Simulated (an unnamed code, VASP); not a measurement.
One calculation of ScAlN2, two programs

File INCAR:

```
ALGO = Normal
EDIFF = 1E-6
ENCUT = 600
GGA = PE
GGA_COMPAT = False
ISIF = 2
ISMEAR = 0
LASPH = True
LCHARG = False
LREAL = False
LWAVE = False
NBANDS = 34
NELM = 120
PREC = Accurate
SIGMA = 0.05
```

Contents of KPOINTS:

```
k-points
0
Gamma
  10 10 10
```

Contents of POSCAR:

```
ScAlN2
1.0
   -2.1967422768      2.1967422768      4.1966493003
    2.1967422768     -2.1967422768      4.1966493003
    2.1967422768      2.1967422768     -4.1966493003
Sc Al N
2 2 4
Direct
    0.7500000000      0.2500000000      0.5000000000
    0.0000000000      0.0000000000      0.0000000000
    0.2500000000      0.7500000000      0.5000000000
    0.5000000000      0.5000000000      0.0000000000
    0.4878718695      0.9878718695      0.5000000000
    0.2621281305      0.2621281305      0.0000000000
    0.0121281305      0.5121281305      0.5000000000
    0.7378718695      0.7378718695      0.0000000000
```

Input for the unnamed code:

```yaml
crystal:
  lattice:
    - [-2.1967422768, 2.1967422768, 4.1966493003]
    - [2.1967422768, -2.1967422768, 4.1966493003]
    - [2.1967422768, 2.1967422768, -4.1966493003]
  atoms:
    - { symbol: Sc, position: [0.75, 0.25, 0.5] }
    - { symbol: Sc, position: [0.0, 0.0, 0.0] }
    - { symbol: Al, position: [0.25, 0.75, 0.5] }
    - { symbol: Al, position: [0.5, 0.5, 0.0] }
    - { symbol: "N", position: [0.4878718695, 0.9878718695, 0.5] }
    - { symbol: "N", position: [0.2621281305, 0.2621281305, 0.0] }
    - { symbol: "N", position: [0.0121281305, 0.5121281305, 0.5] }
    - { symbol: "N", position: [0.7378718695, 0.7378718695, 0.0] }
basis:
  ecutwfc: 420
kpoints:
  mp_grid: { grid: [10, 10, 10] }
hamiltonian:
  xc: pbe
scf:
  occupations: { method: gaussian, width: 0.05 }
output:
  forces: true
  stress: true
  eigenvalues: true
  write_density: true
  write_potential: true
  elf: true
  volumetric_format: npy
```

Alike in both runs: task single point; functional PBE; k mesh 10 × 10 × 10; occupations gaussian, width 0.05 eV; no spin polarisation.

```csv
,VASP,unnamed code
version,VASP 6.6.1,unnamed code
potentials or method,"VASP PAW PBE potentials, release 64 (Sc_sv, Al, N)","scalar-relativistic, plane waves, PAW"
plane-wave cutoff (eV),600,420
valence electrons in the cell,48,48
```

```tsv
	VASP	unnamed code	unnamed code less VASP
gap on the k mesh at the Fermi level (eV)	0.96	0.98	+0.019
least direct gap on the mesh (eV)	1.05	1.07	+0.019
pressure (GPa)	0.5	0.0	-0.51
rms of the force components (eV/Å)	0.019	0.000	-0.0186
```

Atom by atom the forces differ by 0.019 eV/Å (rms over components).

How long it took:

- unnamed code: 4.6 s of wall time on 2 threads of an Intel Xeon 6975P-C (Granite Rapids), started by `dft run input.yaml --threads 2 --pin off --max-ram 5120MiB --backend cpu --events-out ev --progress --plain --runs-dir out`.

Each time is that of a single run on a host shared with other jobs, which can slow it. A run may also have computed things that aren't shown. The unnamed code was a development build. These times show the scale of the cost.
